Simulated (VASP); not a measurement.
# TaPAu3 (P6_3/mmc) in VASP: single point with PBE

Aim: the single point of TaPAu3 with PBE.

Everything below comes from runs of VASP 6.6.1. Logs are shortened: lines on timing, memory, paths and dates and some standing lists are left out, and cuts for length are marked.

**1. The cell of the first run**

The structure is hexagonal, space group P6_3/mmc (No. 194). Conventional cell: a = 6.257 Å, b = 6.257 Å, c = 5.345 Å, α = 90.00°, β = 90.00°, γ = 120.00°. Ta (site symmetry -6m2) has 12 Au at 3.14 to 3.36 Å and 6 P at 3.85 Å within 4.1 Å. P (site symmetry -3m) has 6 Au at 2.07 Å and 2 P at 2.67 Å within 2.7 Å. Within 2.8 Å of Au (site symmetry mm2) lie 2 P at 2.07 Å and 2 Au at 2.74 Å.

**2. Single point, PBE**

INCAR reads:

```
SYSTEM = TaPAu3
PREC = Accurate
ENCUT = 500
EDIFF = 1E-6
ISMEAR = 0
SIGMA = 0.1
LREAL = .False.
LASPH = .True.
NELM = 120
ALGO = Normal
ISIF = 2
LWAVE = .False.
LCHARG = .False.
GGA = PE
NBANDS = 60
GGA_COMPAT = .False.
```

KPOINTS reads:

```
Automatic mesh
0
Gamma
  3 3 4
  0 0 0
```

POSCAR reads:

```
TaPAu3
1.0
    6.2566544163      0.0000000000      0.0000000000
   -3.1283272081      5.4184216672      0.0000000000
    0.0000000000      0.0000000000      5.3453832580
Ta P Au
2 2 6
Direct
    0.3333333333      0.6666666667      0.7500000000
    0.6666666667      0.3333333333      0.2500000000
    0.0000000000      0.0000000000      0.5000000000
    0.0000000000      0.0000000000      0.0000000000
    0.1460000000      0.2919999999      0.2500000000
    0.8540000000      0.1460000000      0.7500000000
    0.8540000000      0.7080000001      0.7500000000
    0.1460000000      0.8540000000      0.2500000000
    0.7080000001      0.8540000000      0.2500000000
    0.2919999999      0.1460000000      0.7500000000
```

Potentials or basis: VASP PAW PBE potentials, release 64 (Ta_pv, P, Au).

The run is started by

```console
$ cat potpaw_PBE.64/Ta_pv/POTCAR potpaw_PBE.64/P/POTCAR potpaw_PBE.64/Au/POTCAR > POTCAR
$ mpirun -np 1 vasp_std > vasp.out
```

OUTCAR:

```text
SYSTEM = TaPAu3
   PREC = Accurate
   ENCUT = 500
   EDIFF = 1E-6
   ISMEAR = 0
   LREAL = .False.
   LASPH = .True.
   NELM = 120
   ISIF = 2
   GGA = PE

 ion  position               nearest neighbor table
   1  0.333  0.667  0.750-  10 3.14  10 3.14   7 3.14   7 3.14   6 3.14   6 3.14   8 3.36   8 3.36
                             5 3.36   5 3.36   9 3.36   9 3.36
   2  0.667  0.333  0.250-   9 3.14   9 3.14   5 3.14   5 3.14   8 3.14   8 3.14   6 3.36   6 3.36
                             7 3.36   7 3.36  10 3.36  10 3.36
   3  0.000  0.000  0.500-   5 2.07   7 2.07   9 2.07  10 2.07   6 2.07   8 2.07   4 2.67   4 2.67

   4  0.000  0.000  0.000-   5 2.07   7 2.07   9 2.07  10 2.07   6 2.07   8 2.07   3 2.67   3 2.67

   5  0.146  0.292  0.250-   3 2.07   4 2.07   8 2.74   9 2.74  10 3.11  10 3.11   6 3.11   6 3.11
                             2 3.14   2 3.14   1 3.36   1 3.36   8 3.52   9 3.52
   6  0.854  0.146  0.750-   3 2.07   4 2.07   7 2.74  10 2.74   9 3.11   9 3.11   5 3.11   5 3.11
                             1 3.14   1 3.14   2 3.36   2 3.36   7 3.52  10 3.52
   7  0.854  0.708  0.750-   3 2.07   4 2.07   6 2.74  10 2.74   9 3.11   9 3.11   8 3.11   8 3.11
                             1 3.14   1 3.14   2 3.36   2 3.36   6 3.52  10 3.52
   8  0.146  0.854  0.250-   3 2.07   4 2.07   5 2.74   9 2.74  10 3.11  10 3.11   7 3.11   7 3.11
                             2 3.14   2 3.14   1 3.36   1 3.36   5 3.52   9 3.52
   9  0.708  0.854  0.250-   3 2.07   4 2.07   8 2.74   5 2.74   7 3.11   7 3.11   6 3.11   6 3.11
                             2 3.14   2 3.14   1 3.36   1 3.36   8 3.52   5 3.52
  10  0.292  0.146  0.750-   3 2.07   4 2.07   6 2.74   7 2.74   5 3.11   5 3.11   8 3.11   8 3.11
                             1 3.14   1 3.14   2 3.36   2 3.36   6 3.52   7 3.52

  LATTYP: Found a hexagonal cell.
 ALAT       =     6.2566544163
 C/A-ratio  =     0.8543516874

  Lattice vectors:

 A1 = (   6.2566544163,   0.0000000000,   0.0000000000)
 A2 = (  -3.1283272081,   5.4184216672,   0.0000000000)
 A3 = (   0.0000000000,   0.0000000000,   5.3453832580)

Analysis of symmetry for initial positions (statically):
=====================================================================
 Subroutine PRICEL returns:
 Original cell was already a primitive cell.

 Routine SETGRP: Setting up the symmetry group for a
 hexagonal supercell.

 Subroutine GETGRP returns: Found 24 space group operations
 (whereof 12 operations were pure point group operations)
 out of a pool of 24 trial point group operations.

The static configuration has the point symmetry D_3d.
 The point group associated with its full space group is D_6h.

Analysis of symmetry for dynamics (positions and initial velocities):
=====================================================================
 Subroutine PRICEL returns:
 Original cell was already a primitive cell.

 Routine SETGRP: Setting up the symmetry group for a
 hexagonal supercell.

 Subroutine GETGRP returns: Found 24 space group operations
 (whereof 12 operations were pure point group operations)
 out of a pool of 24 trial point group operations.

The dynamic configuration has the point symmetry D_3d.
 The point group associated with its full space group is D_6h.

 Subroutine INISYM returns: Found 24 space group operations
 (whereof 12 operations are pure point group operations),
 and found     1 'primitive' translations

----------------------------------------------------------------------------------------

                                     Primitive cell

  volume of cell :     181.2149

  direct lattice vectors                    reciprocal lattice vectors
     6.256654416  0.000000000  0.000000000     0.159829828  0.092277794  0.000000000
    -3.128327208  5.418421667  0.000000000     0.000000000  0.184555589  0.000000000
     0.000000000  0.000000000  5.345383258     0.000000000  0.000000000  0.187077325

  length of vectors
     6.256654416  6.256654416  5.345383258     0.184555589  0.184555589  0.187077325

  position of ions in fractional coordinates (direct lattice)
     0.333333333  0.666666667  0.750000000
     0.666666667  0.333333333  0.250000000
     0.000000000  0.000000000  0.500000000
     0.000000000  0.000000000  0.000000000
     0.146000000  0.292000000  0.250000000
     0.854000000  0.146000000  0.750000000
     0.854000000  0.708000000  0.750000000
     0.146000000  0.854000000  0.250000000
     0.708000000  0.854000000  0.250000000
     0.292000000  0.146000000  0.750000000

  ion indices of the primitive-cell ions
   primitive index   ion index
                 1           1
                 2           2
                 3           3
                 4           4
                 5           5
                 6           6
                 7           7
                 8           8
                 9           9
                10          10

----------------------------------------------------------------------------------------

 KPOINTS: Automatic mesh

Automatic generation of k-mesh.
 Grid dimensions read from file:
 generate k-points for:    3    3    4

 Generating k-lattice:

  Cartesian coordinates                     Fractional coordinates (reciprocal lattice)
     0.053276609  0.030759265  0.000000000     0.333333333  0.000000000  0.000000000
     0.000000000  0.061518530  0.000000000     0.000000000  0.333333333  0.000000000
     0.000000000  0.000000000  0.046769331     0.000000000  0.000000000  0.250000000

  Length of vectors
     0.061518530  0.061518530  0.046769331

  Shift w.r.t. Gamma in fractional coordinates (k-lattice)
     0.000000000  0.000000000  0.000000000

 Subroutine IBZKPT returns following result:
 ===========================================

 Found      9 irreducible k-points:

 Following reciprocal coordinates:
            Coordinates               Weight
  0.000000  0.000000  0.000000      1.000000
  0.333333 -0.000000  0.000000      6.000000
  0.333333  0.333333  0.000000      2.000000
  0.000000  0.000000  0.250000      2.000000
  0.333333 -0.000000  0.250000     12.000000
  0.333333  0.333333  0.250000      4.000000
  0.000000  0.000000  0.500000      1.000000
  0.333333 -0.000000  0.500000      6.000000
  0.333333  0.333333  0.500000      2.000000
   k-points           NKPTS =      9   k-points in BZ     NKDIM =      9   number of bands    NBANDS=     60
   number of dos      NEDOS =    301   number of ions     NIONS =     10
   total plane-waves  NPLWV =  92160
   dimension x,y,z NGX =    48 NGY =   48 NGZ =   40
   dimension x,y,z NGXF=    96 NGYF=   96 NGZF=   80
   ions per type =               2   2   6
   NGX,Y,Z   is equivalent  to a cutoff of  12.75, 12.75, 12.44 a.u.
   NGXF,Y,Z  is equivalent  to a cutoff of  25.51, 25.51, 24.88 a.u.
 SYSTEM =  TaPAu3
   PREC   = accura    normal or accurate (medium, high low for compatibility)
   ISTART =      0    job   : 0-new  1-cont  2-samecut
   ICHARG =      2    charge: 1-file 2-atom 10-const
   ISPIN  =      1    spin polarized calculation?
   LNONCOLLINEAR =      F non collinear calculations
   LSORBIT =      F    spin-orbit coupling
   LASPH  =      T    aspherical Exc in radial PAW
   ENCUT  =  500.0 eV  36.75 Ry    6.06 a.u.  11.41 11.41  9.75*2*pi/ulx,y,z
   NELM   =    120;   NELMIN=  2; NELMDL= -5     # of ELM steps
   EDIFF  = 0.1E-05   stopping-criterion for ELM
   LREAL  =      F    real-space projection
   EDIFFG = 0.1E-04   stopping-criterion for IOM
   NSW    =      0    number of steps for IOM
   IBRION =     -1    ionic relax: 0-MD 1-quasi-New 2-CG
   NFREE  =      0    steps in history (QN), initial steepest desc. (CG)
   ISIF   =      2    stress and relaxation
   ISYM   =      2    0-nonsym 1-usesym 2-fastsym
   POTIM  = 0.5000    time-step for ionic-motion
   TEBEG  =    0.0;   TEEND  =   0.0 temperature during run
   PSTRESS=    0.0 pullay stress
   NELECT =      98.0000    total number of electrons
   NUPDOWN=      -1.0000    fix difference up-down
   EMIN   =  10.00;   EMAX   =-10.00  energy-range for DOS
   EFERMI =   0.00;   METHOD = LEGACY
   ISMEAR =     0;   SIGMA  =   0.10  broadening in eV -4-tet -1-fermi 0-gaus
   EFERMI_NEDOS =   21; number of points for ismear=-14 and -15
   IALGO  =     38    algorithm
   IMIX   =      4    mixing-type and parameters
     AMIX     =   0.40;   BMIX     =  1.00
     AMIX_MAG =   1.60;   BMIX_MAG =  1.00
  volume/ion in A,a.u.               =      18.12       122.29
  Fermi-wavevector in a.u.,A,eV,Ry     =   1.333784  2.520487 24.204498  1.778980
  Thomas-Fermi vector in A             =   2.462616
   LORBIT       =      0    0 simple, 1 ext, 2 COOP (PROOUT), +10 PAW based schemes
   GGA     = PE    functional components
   LHFCALC =     F    Hartree Fock is set to
   AEXX    =    0.0000 exact exchange contribution
   IVDW    =     0    specifies the selected vdW correction
   LEPSILON=     F    determine dielectric tensor
   LRPA    =     F    only Hartree local field effects (RPA)
 non-spin polarized calculation
 Gauss-broadening in eV      SIGMA  =   0.10
  energy-cutoff  :      500.00
  volume of cell :      181.21
 maximum number of plane-waves:      4676
 NGX is ok and might be reduce to    48

 number of electron      98.0000012 magnetization

 Free energy of the ion-electron system (eV)
  ---------------------------------------------------
  ext. energy  EPLUGINS =         0.00000000
  ---------------------------------------------------
  free energy    TOTEN  =       -31.25510637 eV

  energy without entropy =      -31.22399161  energy(sigma->0) =      -31.23954899

 E-fermi :   8.9065     XC(G=0): -11.8027

 val. band max:        8.8720937763   @ k =   0.3333   0.3333   0.2500
 cond. band min:       8.9231902559   @ k =   0.3333  -0.0000   0.0000
 fundamental gap:      0.0510964796
 Fermi energy:         8.9065343327

 k-point     1 :       0.0000    0.0000    0.0000
  band No.  band energies     occupation
      1     -26.6489      2.00000
      2     -26.6489      2.00000
      3     -26.6454      2.00000
      4     -26.6454      2.00000
      5     -26.6057      2.00000
      6     -26.6018      2.00000
[... 52 lines left out ...]
     59      11.0434      0.00000
     60      11.6736      0.00000

 k-point     2 :       0.3333   -0.0000    0.0000
  band No.  band energies     occupation
      1     -26.6495      2.00000
      2     -26.6493      2.00000
      3     -26.6469      2.00000
      4     -26.6454      2.00000
      5     -26.6049      2.00000
      6     -26.6026      2.00000
[... 52 lines left out ...]
     59      11.8110      0.00000
     60      12.2036      0.00000

 k-point     3 :       0.3333    0.3333    0.0000
  band No.  band energies     occupation
      1     -26.6505      2.00000
      2     -26.6479      2.00000
      3     -26.6479      2.00000
      4     -26.6459      2.00000
      5     -26.6038      2.00000
      6     -26.6038      2.00000
[... 367 lines left out ...]
     59      11.5481      0.00000
     60      11.5481      0.00000

 k-point     9 :       0.3333    0.3333    0.5000
  band No.  band energies     occupation
      1     -26.6481      2.00000
      2     -26.6481      2.00000
      3     -26.6480      2.00000
      4     -26.6480      2.00000
      5     -26.6040      2.00000
      6     -26.6040      2.00000
[... 52 lines left out ...]
     59      12.0324      0.00000
     60      12.0324      0.00000

------------------------ aborting loop because EDIFF is reached ----------------------------------------

  FORCE on cell =-STRESS in cart. coord.  units (eV):
  Direction    XX          YY          ZZ          XY          YZ          ZX
  --------------------------------------------------------------------------------------
  -------------------------------------------------------------------------------------
  Total       46.0887545     46.0887545     69.5568476      0.0000000     -0.0000000     -0.0000000
  in kB      407.4851047    407.4851047    614.9738624      0.0000000     -0.0000000     -0.0000000
  external PRESSURE =     476.6480240 kB  Pullay stress =       0.0000000 kB

 VOLUME and BASIS-vectors are now :
 -----------------------------------------------------------------------------
  energy-cutoff  :      500.00
  volume of cell :      181.21
      direct lattice vectors                 reciprocal lattice vectors
     6.256654416  0.000000000  0.000000000     0.159829828  0.092277794  0.000000000
    -3.128327208  5.418421667  0.000000000     0.000000000  0.184555589  0.000000000
     0.000000000  0.000000000  5.345383258     0.000000000  0.000000000  0.187077325

 POSITION                                       TOTAL-FORCE (eV/Angst)
 -----------------------------------------------------------------------------------
     -0.00000      3.61228      4.00904         0.000000      0.000000      0.000000
      3.12833      1.80614      1.33635         0.000000      0.000000      0.000000
      0.00000      0.00000      2.67269         0.000000      0.000000      0.000000
      0.00000      0.00000      0.00000         0.000000      0.000000      0.000000
      0.00000      1.58218      1.33635         0.000000     13.025954     -0.000000
      4.88645      0.79109      4.00904       -11.280807      6.512977     -0.000000
      3.12833      3.83624      4.00904        -0.000000    -13.025954      0.000000
     -1.75812      4.62733      1.33635        11.280807     -6.512977      0.000000
      1.75812      4.62733      1.33635       -11.280807     -6.512977      0.000000
      1.37021      0.79109      4.00904        11.280807      6.512977      0.000000
 -----------------------------------------------------------------------------------
    total drift:                                0.000000     -0.000000      0.000000

  FREE ENERGIE OF THE ION-ELECTRON SYSTEM (eV)
  ---------------------------------------------------
  free  energy   TOTEN  =       -31.2551063660 eV

  energy  without entropy=      -31.2239916087  energy(sigma->0) =      -31.23954899
```

Run time: 2 min. Hardware: 1 thread of Intel Xeon 8481C, shared host; peak memory 0.33 GiB.

Results:

| Item | Value |
| --- | --- |
| Free energy | -31.2551 eV |
| Pressure | 47.7 GPa |
| Largest force | 13.026 eV/Å |
| Band gap on the k mesh | zero (bands 49 and 50 overlap by 1.17 eV) |

Forces on the atoms (eV/Å):
```
Ta    0.000   0.000   0.000
Ta    0.000   0.000   0.000
P     0.000   0.000   0.000
P     0.000   0.000   0.000
Au    0.000  13.026   0.000
Au  -11.281   6.513   0.000
Au    0.000 -13.026   0.000
Au   11.281  -6.513   0.000
Au  -11.281  -6.513   0.000
Au   11.281   6.513   0.000
```

Caveat: the k points lie up to 0.39 Å⁻¹ apart, too coarse for converged energies and pressures of a metal; spin-orbit coupling is left out, which moves the levels of the heavy elements; forces of over 1 eV/Å act on the atoms, so gaps and moduli don't describe the material at rest.

The gap in the log of VASP goes by the Fermi energy; the results here count the filled bands.